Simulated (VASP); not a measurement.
**Al3Co2Ru: relaxation of shape and atoms at fixed volume with PBE**

Crystal: Al3Co2Ru.

```xyz
6
Lattice="4.0684 0.0000 0.0000 -2.0342 3.5234 0.0000 0.0000 0.0000 4.9952" Properties=species:S:1:pos:R:3 pbc="T T T"
Al    0.0000    2.3489    1.6254
Al    2.0342    1.1745    3.3698
Al    0.0000    0.0000    0.0000
Co    0.0000    2.3489    4.1795
Co    2.0342    1.1745    0.8156
Ru    0.0000    0.0000    2.4976
```

```yaml
Program: VASP 6.6.1
Task: relaxation of shape and atoms at fixed volume
Functional: PBE
Potentials_or_basis: VASP PAW PBE potentials, release 64 (Al, Co, Ru_pv)
Cutoff: 600 eV
k_mesh: 12 × 12 × 8
Occupations: gaussian, width 0.1 eV
Spin: no spin polarisation
Dipole_correction: no
Further_INCAR_settings: ALGO = Fast; EDIFF = 1e-06; IBRION = 2; EDIFFG = -0.01; NSW = 50; ISIF = 4
```

```yaml
Energy_gained_by_relaxing: 0.0 meV/atom
Ionic_steps: 3
Pressure_after_relaxing: 5.9 GPa
Largest_force_after_relaxing: 0.007 eV/Å
Band_gap_on_the_k_mesh: zero (an odd number of electrons rules out a gap without spin polarisation)
```

Forces in eV/Å, atoms in the order of the input:
```
Al   0.000  0.000  0.002
Al   0.000  0.000 -0.002
Al   0.000  0.000  0.000
Co   0.000  0.000 -0.007
Co   0.000  0.000  0.007
Ru   0.000  0.000  0.000
```

Final structure:
```xyz
6
Lattice="4.0680 0.0000 0.0000 -2.0340 3.5230 0.0000 0.0000 0.0000 4.9963" Properties=species:S:1:pos:R:3 pbc="T T T"
Al    0.0000    2.3487    1.6233
Al    2.0340    1.1743    3.3730
Al    0.0000    0.0000    0.0000
Co    0.0000    2.3487    4.1805
Co    2.0340    1.1743    0.8158
Ru    0.0000    0.0000    2.4981
```

Levels at points of the mesh, in eV from the Fermi level:
```tsv
k point	band 19	band 20	band 21	band 22	band 23	band 24
(0.00, 0.00, 0.00)	-0.36	-0.36	-0.32	3.36	3.36	4.06
(0.50, 0.00, 0.00)	-1.09	-0.86	-0.84	0.45	1.54	2.37
(0.00, 0.00, 0.50)	0.46	0.46	2.91	2.91	3.12	3.81
(0.50, 0.00, 0.50)	-0.99	-0.89	-0.22	1.01	1.84	2.58
```

Run time: 5.9 min on 1 thread of Intel(R) Xeon(R) Platinum 8559C (Emerald Rapids), on a shared host, peak memory 0.45 GiB.

Caveat: the run has no spin polarisation. Spin polarisation is off, so any magnetic state and its effect on volume and gap are missing.
